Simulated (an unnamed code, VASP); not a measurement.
One calculation of Cu2Au, two programs

```
Cu Au
1.0
     4.01279    0.00000    0.00000
     0.00000    4.01279    0.00000
     0.00000    0.00000   18.00000
Cu Au
2 1
Cartesian
  0.0000 2.0064 10.7154
  2.0064 0.0000 7.2846
  0.0000 0.0000 9.0000
```

Alike in both runs: task single point; functional PBE; k mesh 4 × 4 × 1; occupations gaussian, width 0.1 eV; no spin polarisation.

```csv
,VASP,unnamed code
version,VASP 6.6.1,unnamed code
potentials or method,"VASP PAW PBE potentials, release 64 (Cu, Au)","scalar-relativistic, plane waves, PAW"
plane-wave cutoff (eV),520,420
valence electrons in the cell,33,57
```

```csv
,VASP,unnamed code,unnamed code less VASP
gap on the k mesh at the Fermi level (eV),none,none,-
rms of the force components (eV/Å),0.419,0.423,+0.0039
```

Atom by atom the forces differ by 0.004 eV/Å (rms over components). A gap of «none» marks a metal or a gap that the smearing closes. VASP's potentials hold 33 valence electrons a cell and the unnamed code's 57, so a difference there can come from the potentials and not from the codes. The unnamed code's warnings: slab cell height set.

The k mesh is coarse, so the values compare programs but aren't converged. Spin-orbit coupling is off throughout.

Time and hardware:

- unnamed code: 18 s of wall time on 1 thread of an Arm Neoverse N1, started by `dft run input.yaml --threads 1 --pin off --max-ram 2560MiB --backend cpu --events-out ev --progress --plain --runs-dir out`.

Each time is that of a single run on a shared host, so it is rough. A time includes anything else that the run computed. The unnamed code was a development build.
